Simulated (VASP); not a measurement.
A run of VASP 6.6.1:

POSCAR

```
PdSO
1.0
    3.2654592322      0.0000000000      0.0000000000
   -1.6327296161      2.8279706501      0.0000000000
    0.0000000000      0.0000000000     29.1641312776
Pd O S
1 1 1
Direct
    0.0000000000      0.0000000000      0.3122969444
    0.3333333333      0.6666666667      0.3444100869
    0.6666666667      0.3333333333      0.2690877316
```

The input INCAR.step1:

```
SYSTEM = PdSO
ALGO = Normal
DIPOL = 0.5 0.5 0.309
EDIFF = 1E-5
ENCUT = 520
GGA = PE
IDIPOL = 3
ISIF = 2
ISMEAR = -1
LASPH = .True.
LDIPOL = .True.
LREAL = .False.
LWAVE = .True.
NBANDS = 18
NELM = 60
PREC = Accurate
SIGMA = 0.02
```

Contents of INCAR.step2:

```
SYSTEM = PdSO
ALGO = Normal
DIPOL = 0.5 0.5 0.309
EDIFF = 1E-6
ENCUT = 520
GGA = PE
HFSCREEN = 0.2079
IDIPOL = 3
ISIF = 2
ISMEAR = -1
ISTART = 1
LASPH = .True.
LCHARG = .True.
LDIPOL = .True.
LELF = .True.
LHFCALC = .True.
LREAL = .False.
LVACPOTAV = .True.
LVHAR = .True.
LWAVE = .False.
NBANDS = 18
NELM = 60
PREC = Accurate
PRECFOCK = Normal
SIGMA = 0.02
```

File KPOINTS:

```
k-points
0
Gamma
  6 6 1
  0 0 0
```

Potentials or basis: VASP PAW PBE potentials, release 64 (Pd, O, S).

The run is started by

```console
$ cat potpaw_PBE.64/Pd/POTCAR potpaw_PBE.64/O/POTCAR potpaw_PBE.64/S/POTCAR > POTCAR
$ cp INCAR.step1 INCAR
$ mpirun -np 1 vasp_std > vasp.out
$ cp INCAR.step2 INCAR
$ mpirun -np 1 vasp_std > vasp.out
```

Hardware: 1 thread of Intel(R) Xeon(R) Platinum 8259CL CPU @ 2.50GHz (Skylake/Cascade Lake), on a shared host.

How long does it take, and how much memory?

Wall time 45 min on 1 thread of Intel(R) Xeon(R) Platinum 8259CL CPU @ 2.50GHz (Skylake/Cascade Lake), on a shared host, peak memory 0.53 GiB. Counts: k points 7.
